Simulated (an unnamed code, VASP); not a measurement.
## TlCl: VASP beside the unnamed code

```xyz
2
Lattice="3.7693 0.0000 0.0000 0.0000 3.7693 0.0000 0.0000 0.0000 3.7693" Properties=species:S:1:pos:R:3 pbc="T T T"
Tl   -0.0100   -0.0100   -0.0100
Cl    1.8847    1.8847    1.8847
```

Change from the starting cell: atom 1 moved by [-0.01, -0.01, -0.01] A.

Alike in both runs: task single point; functional PBEsol; k mesh 6 × 6 × 6; no spin polarisation.

|  | VASP | unnamed code |
| --- | --- | --- |
| version | VASP 6.6.1 | unnamed code |
| potentials or method | VASP PAW PBE potentials, release 64 (Tl_d, Cl), cutoff 500 eV | all-electron LAPW, scalar-relativistic |
| occupations | gaussian, width 0.01 eV | fixed |

The unnamed code gave:

| Item | Value |
| --- | --- |
| gap on the k mesh at the Fermi level (eV) | 1.79 |
| pressure (GPa) | 0.0 |

Which values does VASP return?

gap on the k mesh at the Fermi level (eV): 1.80; pressure (GPa): -0.1.

VASP's potentials were made for PBE, not for PBEsol. The unnamed code ran all-electron here, and VASP with PAW potentials.

Spin-orbit coupling is off throughout.

How long it took:

- unnamed code: 13 s of wall time on 1 thread of an Intel Xeon Platinum 8375C (Ice Lake), started by `dft run input.yaml --threads 1 --pin off --max-ram 3072MiB --backend cpu --events-out ev --progress --plain --runs-dir out`.

Each time is that of a single run on a host shared with other jobs, which can slow it. A run may also have computed things that aren't shown. The unnamed code was a development build.
